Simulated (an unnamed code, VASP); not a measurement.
**One calculation of YH3O3, two programs**

```xyz
14
Lattice="6.3333 0.0000 0.0000 0.0000 3.5147 0.0000 -3.0711 0.0000 5.6606" Properties=species:S:1:pos:R:3 pbc="T T T"
Y     1.6346    0.8787    0.9811
Y     1.6276    2.6360    4.6795
H     3.4445    0.8787    3.6050
H    -0.2544    0.8787    3.5817
H     4.8468    0.8787    1.1026
H    -0.1823    2.6360    2.0556
H     3.5167    2.6360    2.0790
H    -1.5845    2.6360    4.5580
O     3.2689    0.8787    4.5613
O     0.6780    0.8787    3.3051
O     4.0620    0.8787    0.5282
O    -0.0067    2.6360    1.0994
O     2.5843    2.6360    2.3556
O    -0.7998    2.6360    5.1324
```

Alike in both runs: task electric field gradients; functional r2SCAN; k mesh 4 × 6 × 4; occupations fermi-dirac, width 0.02 eV; no spin polarisation.

|  | VASP | unnamed code |
| --- | --- | --- |
| version | VASP 6.6.1 | unnamed code |
| potentials or method | VASP PAW PBE potentials, release 64 (Y_sv, H, O) | plane-wave PAW, scalar-relativistic |
| plane-wave cutoff (eV) | 520 | 500 |
| valence electrons in the cell | 64 | 64 |

The unnamed code gave:

| Property | Result |
| --- | --- |
| gap on the k mesh at the Fermi level (eV) | 4.53 |
| pressure (GPa) | -4.4 |
| traceless stress, the component that is largest in VASP (GPa) | 1.38 |
| rms of the force components (eV/Å) | 0.199 |
| size of Vzz on the site where it differs most (V/Å²) | 62.3 |

Q: Estimate VASP's values.

A: gap on the k mesh at the Fermi level (eV): 4.47; pressure (GPa): -4.2; traceless stress, the component that is largest in VASP (GPa): 0.99; rms of the force components (eV/Å): 0.118; size of Vzz on the site where it differs most (V/Å²): 58.5.

VASP's potentials were made for PBE, not for r2SCAN. Atom by atom the forces differ by 0.087 eV/Å (rms over components). The functional is the same, so the differences come from potentials, cutoffs and numerics.

How long it took:

|  | VASP | unnamed code |
| --- | --- | --- |
| wall time | not given | 37 s |
| run on | 1 core | 1 thread |
| processor | Intel Xeon 6975P-C (Granite Rapids) | Intel Xeon Platinum 8488C (Sapphire Rapids) |
| launch command | `mpirun -np 1 vasp_std > vasp.out` | `dft run input.yaml --threads 1 --pin off --max-ram 2560MiB --backend cpu --events-out ev --progress --plain --runs-dir out` |

Each time is that of a single run on a shared host, so it is rough. A time includes anything else that the run computed. The unnamed code was a development build.
